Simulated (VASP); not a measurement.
# HfS2 in VASP: single point with PBEsol+D3(BJ)

Aim: the single point of HfS2 with PBEsol+D3(BJ).

Program: VASP 6.6.1. These are calculated values, not measurements. Logs are shortened: lines on timing, memory, paths and dates and some standing lists are left out, and cuts for length are marked.

### Step 1. The cell of the first run

The cell holds a slab with vacuum, 3 atoms: a = 3.450 Å, b = 3.450 Å, c = 24.720 Å, α = 90.00°, β = 90.00°, γ = 120.00°.

### Step 2. Single point, PBEsol+D3(BJ)

File INCAR:

```
PREC = Accurate
ENCUT = 400
EDIFF = 1E-6
ISMEAR = 0
SIGMA = 0.04
LREAL = F
LASPH = T
NELM = 120
ALGO = Normal
ISIF = 2
LWAVE = F
LCHARG = F
LDIPOL = T
IDIPOL = 3
DIPOL = 0.5 0.5 0.634
GGA = PS
IVDW = 12
NBANDS = 18
GGA_COMPAT = F
NELMDL = -8
```

File KPOINTS:

```
regular mesh
0
Gamma
  12 12 1
```

File POSCAR:

```
HfS2
1.0
    3.4500125046      0.0000000000      0.0000000000
   -1.7250062523      2.9877984723      0.0000000000
    0.0000000000      0.0000000000     24.7200000000
S Hf
2 1
Direct
    0.3333333333      0.6666666667      0.5730174666
    0.0000000000      0.0000000000      0.6952241654
    0.6666666667      0.3333333333      0.6343543032
```

Potentials or basis: VASP PAW PBE potentials, release 64 (S, Hf_pv).

Run with:

```bash
$ cat potpaw_PBE.64/S/POTCAR potpaw_PBE.64/Hf_pv/POTCAR > POTCAR
$ mpirun -np 1 vasp_std > vasp.out
```

OUTCAR:

```text
PREC = Accurate
   ENCUT = 400
   EDIFF = 1E-6
   ISMEAR = 0
   LREAL = F
   LASPH = T
   NELM = 120
   ISIF = 2
   GGA = PS
   IVDW = 12
   NELMDL = -8
 IVDW          = 12

 ion  position               nearest neighbor table
   1  0.333  0.667  0.573-   3 2.50   3 2.50   3 2.50
   2  0.000  0.000  0.695-   3 2.50   3 2.50   3 2.50
   3  0.667  0.333  0.634-   2 2.50   2 2.50   2 2.50   1 2.50   1 2.50   1 2.50

  LATTYP: Found a hexagonal cell.
 ALAT       =     3.4500125046
 C/A-ratio  =     7.1651914209

  Lattice vectors:

 A1 = (   3.4500125046,   0.0000000000,   0.0000000000)
 A2 = (  -1.7250062523,   2.9877984723,   0.0000000000)
 A3 = (   0.0000000000,   0.0000000000,  24.7200000000)

Analysis of symmetry for initial positions (statically):
=====================================================================
 Subroutine PRICEL returns:
 Original cell was already a primitive cell.

 Routine SETGRP: Setting up the symmetry group for a
 hexagonal supercell.

 Subroutine GETGRP returns: Found  6 space group operations
 (whereof  6 operations were pure point group operations)
 out of a pool of 24 trial point group operations.

The static configuration has the point symmetry C_3v.

Analysis of symmetry for dynamics (positions and initial velocities):
=====================================================================
 Subroutine PRICEL returns:
 Original cell was already a primitive cell.

 Routine SETGRP: Setting up the symmetry group for a
 hexagonal supercell.

 Subroutine GETGRP returns: Found  6 space group operations
 (whereof  6 operations were pure point group operations)
 out of a pool of 24 trial point group operations.

The dynamic configuration has the point symmetry C_3v.

 Subroutine INISYM returns: Found  6 space group operations
 (whereof  6 operations are pure point group operations),
 and found     1 'primitive' translations

----------------------------------------------------------------------------------------

                                     Primitive cell

  volume of cell :     254.8123

  direct lattice vectors                    reciprocal lattice vectors
     3.450012505  0.000000000  0.000000000     0.289854022  0.167347298  0.000000000
    -1.725006252  2.987798472  0.000000000     0.000000000  0.334694595  0.000000000
     0.000000000  0.000000000 24.720000000     0.000000000  0.000000000  0.040453074

  length of vectors
     3.450012505  3.450012505 24.720000000     0.334694595  0.334694595  0.040453074

  position of ions in fractional coordinates (direct lattice)
     0.333333333  0.666666667  0.573017467
     0.000000000  0.000000000  0.695224165
     0.666666667  0.333333333  0.634354303

  ion indices of the primitive-cell ions
   primitive index   ion index
                 1           1
                 2           2
                 3           3

----------------------------------------------------------------------------------------

 KPOINTS: regular mesh

Automatic generation of k-mesh.
 Grid dimensions read from file:
 generate k-points for:   12   12    1

 Generating k-lattice:

  Cartesian coordinates                     Fractional coordinates (reciprocal lattice)
     0.024154502  0.013945608  0.000000000     0.083333333  0.000000000  0.000000000
     0.000000000  0.027891216  0.000000000     0.000000000  0.083333333  0.000000000
     0.000000000  0.000000000  0.040453074     0.000000000  0.000000000  1.000000000

  Length of vectors
     0.027891216  0.027891216  0.040453074

  Shift w.r.t. Gamma in fractional coordinates (k-lattice)
     0.000000000  0.000000000  0.000000000

 Subroutine IBZKPT returns following result:
 ===========================================

 Found     19 irreducible k-points:

 Following reciprocal coordinates:
            Coordinates               Weight
  0.000000  0.000000  0.000000      1.000000
  0.083333 -0.000000  0.000000      6.000000
  0.166667  0.000000  0.000000      6.000000
  0.250000 -0.000000  0.000000      6.000000
  0.333333  0.000000  0.000000      6.000000
  0.416667  0.000000  0.000000      6.000000
[... 11 lines left out ...]
  0.333333  0.250000  0.000000     12.000000
  0.333333  0.333333  0.000000      2.000000
   k-points           NKPTS =     19   k-points in BZ     NKDIM =     19   number of bands    NBANDS=     18
   number of dos      NEDOS =    301   number of ions     NIONS =      3
   total plane-waves  NPLWV =  93312
   dimension x,y,z NGX =    24 NGY =   24 NGZ =  162
   dimension x,y,z NGXF=    48 NGYF=   48 NGZF=  324
   ions per type =               2   1
   NGX,Y,Z   is equivalent  to a cutoff of  11.56, 11.56, 10.89 a.u.
   NGXF,Y,Z  is equivalent  to a cutoff of  23.13, 23.13, 21.79 a.u.
 SYSTEM =  unknown system
   PREC   = accura    normal or accurate (medium, high low for compatibility)
   ISTART =      0    job   : 0-new  1-cont  2-samecut
   ICHARG =      2    charge: 1-file 2-atom 10-const
   ISPIN  =      1    spin polarized calculation?
   LNONCOLLINEAR =      F non collinear calculations
   LSORBIT =      F    spin-orbit coupling
   LASPH  =      T    aspherical Exc in radial PAW
   ENCUT  =  400.0 eV  29.40 Ry    5.42 a.u.   5.63  5.63 40.31*2*pi/ulx,y,z
   NELM   =    120;   NELMIN=  2; NELMDL= -8     # of ELM steps
   EDIFF  = 0.1E-05   stopping-criterion for ELM
   LREAL  =      F    real-space projection
[... 7 lines left out ...]
   TEBEG  =    0.0;   TEEND  =   0.0 temperature during run
   PSTRESS=    0.0 pullay stress
   NELECT =      22.0000    total number of electrons
   NUPDOWN=      -1.0000    fix difference up-down
   EMIN   =  10.00;   EMAX   =-10.00  energy-range for DOS
   EFERMI =   0.00;   METHOD = LEGACY
   ISMEAR =     0;   SIGMA  =   0.04  broadening in eV -4-tet -1-fermi 0-gaus
   EFERMI_NEDOS =   21; number of points for ismear=-14 and -15
   IALGO  =     38    algorithm
   IMIX   =      4    mixing-type and parameters
     AMIX     =   0.40;   BMIX     =  1.00
     AMIX_MAG =   1.60;   BMIX_MAG =  1.00
  volume/ion in A,a.u.               =      84.94       573.19
  Fermi-wavevector in a.u.,A,eV,Ry     =   0.723562  1.367333  7.123215  0.523542
  Thomas-Fermi vector in A             =   1.813810
   LORBIT       =      0    0 simple, 1 ext, 2 COOP (PROOUT), +10 PAW based schemes
   GGA     = PS    functional components
   LHFCALC =     F    Hartree Fock is set to
   AEXX    =    0.0000 exact exchange contribution
   IVDW    =    12    specifies the selected vdW correction
   LEPSILON=     F    determine dielectric tensor
   LRPA    =     F    only Hartree local field effects (RPA)
 non-spin polarized calculation
 Gauss-broadening in eV      SIGMA  =   0.04
  energy-cutoff  :      400.00
  volume of cell :      254.81
 maximum number of plane-waves:      4677
 NGX is ok and might be reduce to    24
   NGX = 11   NGY = 11   NGZ = 81

 number of electron      21.9999995 magnetization

 dipolmoment           0.000000      0.000000     -0.002201 electrons x Angstroem

 Free energy of the ion-electron system (eV)
  ---------------------------------------------------
  ext. energy  EPLUGINS =         0.00000000
  ---------------------------------------------------
  free energy    TOTEN  =       -23.91071525 eV

  energy without entropy =      -23.91071525  energy(sigma->0) =      -23.91071525

 E-fermi :  -3.3071     XC(G=0):  -2.8421

 val. band max:       -3.4764765666   @ k =   0.0000   0.0000   0.0000
 cond. band min:      -2.9547099192   @ k =   0.5000  -0.0000   0.0000
 fundamental gap:      0.5217666474
 Fermi energy:        -3.3070726735

 k-point     1 :       0.0000    0.0000    0.0000
  band No.  band energies     occupation
      1     -34.0748      2.00000
      2     -33.9138      2.00000
      3     -33.9138      2.00000
      4     -16.9709      2.00000
      5     -15.5087      2.00000
      6      -8.4097      2.00000
[... 10 lines left out ...]
     17       2.0493      0.00000
     18       2.1236      0.00000

 k-point     2 :       0.0833   -0.0000    0.0000
  band No.  band energies     occupation
      1     -34.0702      2.00000
      2     -33.9368      2.00000
      3     -33.9189      2.00000
      4     -16.8725      2.00000
      5     -15.5046      2.00000
      6      -8.2952      2.00000
[... 10 lines left out ...]
     17       2.0248      0.00000
     18       2.3074      0.00000

 k-point     3 :       0.1667    0.0000    0.0000
  band No.  band energies     occupation
      1     -34.0576      2.00000
      2     -33.9987      2.00000
      3     -33.9327      2.00000
      4     -16.5959      2.00000
      5     -15.4918      2.00000
      6      -7.9798      2.00000
[... 10 lines left out ...]
     17       2.5333      0.00000
     18       2.7515      0.00000

 k-point     4 :       0.2500   -0.0000    0.0000
  band No.  band energies     occupation
      1     -34.0828      2.00000
      2     -34.0395      2.00000
      3     -33.9515      2.00000
      4     -16.2017      2.00000
      5     -15.4615      2.00000
      6      -7.6817      2.00000
[... 270 lines left out ...]
      4     -15.3695      2.00000
      5     -15.3038      2.00000
      6      -8.0310      2.00000
[... 10 lines left out ...]
     17       4.2398      0.00000
     18       4.6509      0.00000

 k-point    18 :       0.3333    0.2500    0.0000
  band No.  band energies     occupation
      1     -34.1842      2.00000
      2     -34.0884      2.00000
      3     -33.9987      2.00000
      4     -15.3331      2.00000
      5     -15.1323      2.00000
      6      -8.1385      2.00000
[... 10 lines left out ...]
     17       4.2839      0.00000
     18       4.8145      0.00000

 k-point    19 :       0.3333    0.3333    0.0000
  band No.  band energies     occupation
      1     -34.1436      2.00000
      2     -34.1426      2.00000
      3     -33.9964      2.00000
      4     -15.2199      2.00000
      5     -15.1728      2.00000
      6      -7.7150      2.00000
[... 10 lines left out ...]
     17       4.2233      0.00000
     18       5.6276      0.00000

------------------------ aborting loop because EDIFF is reached ----------------------------------------

 vacuum level on the upper side and lower side of the slab       (xc-potential included)        -0.037         0.002

 Edisp (eV)   -0.60865

 E8    (eV) :    -0.4160

  FORCE on cell =-STRESS in cart. coord.  units (eV):
  Direction    XX          YY          ZZ          XY          YZ          ZX
  --------------------------------------------------------------------------------------
  -------------------------------------------------------------------------------------
  Total       2.30317     2.30317    -0.26490     0.00000    -0.00000    -0.00000
  in kB      14.48160    14.48160    -1.66558     0.00000    -0.00000    -0.00000
  external pressure =        9.10 kB  Pullay stress =        0.00 kB

 VOLUME and BASIS-vectors are now :
 -----------------------------------------------------------------------------
  energy-cutoff  :      400.00
  volume of cell :      254.81
      direct lattice vectors                 reciprocal lattice vectors
     3.450012505  0.000000000  0.000000000     0.289854022  0.167347298  0.000000000
    -1.725006252  2.987798472  0.000000000     0.000000000  0.334694595  0.000000000
     0.000000000  0.000000000 24.720000000     0.000000000  0.000000000  0.040453074

 POSITION                                       TOTAL-FORCE (eV/Angst)
 -----------------------------------------------------------------------------------
     -0.00000      1.99187     14.16499        -0.000000      0.000000      0.139182
      0.00000      0.00000     17.18594         0.000000      0.000000     -0.017151
      1.72501      0.99593     15.68124         0.000000     -0.000000     -0.122031
 -----------------------------------------------------------------------------------
    total drift:                                0.000000     -0.000000      0.000053

  FREE ENERGIE OF THE ION-ELECTRON SYSTEM (eV)
  ---------------------------------------------------
  free  energy   TOTEN  =       -24.5193659214 eV

  energy  without entropy=      -24.5193659214  energy(sigma->0) =      -24.51936592

 vacuum level on the upper side and lower side of the slab         2.335         2.375
```

Wall time 1.9 min (1 thread of Intel Xeon 8481C, shared host); peak memory 0.29 GiB.

What came out:

```
Free energy                : -24.5194 eV
Largest force              : 0.139 eV/Å
Band gap on the k mesh     : 0.52 eV (least direct gap 1.61 eV)
Dispersion energy per atom : -0.203 eV
```

Forces in eV/Å, atoms in the order of the input:
```
S    0.000  0.000  0.139
S    0.000  0.000 -0.017
Hf   0.000  0.000 -0.122
```

Caveat: semilocal functionals underestimate gaps, and a narrow one can read as zero; the PAW data sets were made with another functional, which shifts forces and pressure a little; spin-orbit coupling is left out, which moves the levels of the heavy elements.
